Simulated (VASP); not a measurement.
Write the native input for VASP 6.6.1 that does the following.

| Quantity | Value |
| --- | --- |
| Task | single point |
| Functional | PBEsol |
| Potentials or basis | VASP PAW PBE potentials, release 64 (Ga_d, Sb) |
| Cutoff | 500 eV |
| k mesh | 10 × 10 × 10 |
| Occupations | gaussian, width 0.01 eV |
| Spin | no spin polarisation |
| Dipole correction | no |
| Further INCAR settings | ALGO = Normal; EDIFF = 1e-06; NBANDS = 16 |

The structure of GaSb lies in POSCAR:

```
GaSb
1.0
    0.0000000000      3.0556103173      3.0556103173
    3.0556103173      0.0000000000      3.0556103173
    3.0556103173      3.0556103173      0.0000000000
Ga Sb
1 1
Direct
    0.0000000000      0.0000000000      0.0000000000
    0.2500000000      0.2500000000      0.2500000000
```

These files were run (other wordings do the same):

INCAR

```
ALGO = Normal ; EDIFF = 1E-6
ENCUT = 500 ; GGA = PS
GGA_COMPAT = False ; ISIF = 2
ISMEAR = 0 ; LASPH = True
LCHARG = False ; LREAL = False
LWAVE = False ; NBANDS = 16
NELM = 120 ; PREC = Accurate
SIGMA = 0.01
```

KPOINTS

```
k-points
0
Gamma
  10 10 10
```

Potentials or basis: VASP PAW PBE potentials, release 64 (Ga_d, Sb).

Command:

```sh
$ cat potpaw_PBE.64/Ga_d/POTCAR potpaw_PBE.64/Sb/POTCAR > POTCAR
$ mpirun -np 1 vasp_std > vasp.out
```

Results of the run:

| Property | Result |
| --- | --- |
| Pressure | 0.1 GPa |
| Band gap on the k mesh | 0.01 eV |

Caveat: semilocal functionals underestimate gaps, and a narrow one can read as zero; the PAW data sets were made with another functional, which shifts forces and pressure a little; spin-orbit coupling is left out, which moves the levels of the heavy elements.

Wall time 20 s on 1 thread of Intel Xeon 8481C (shared host), peak memory 0.2 GiB.
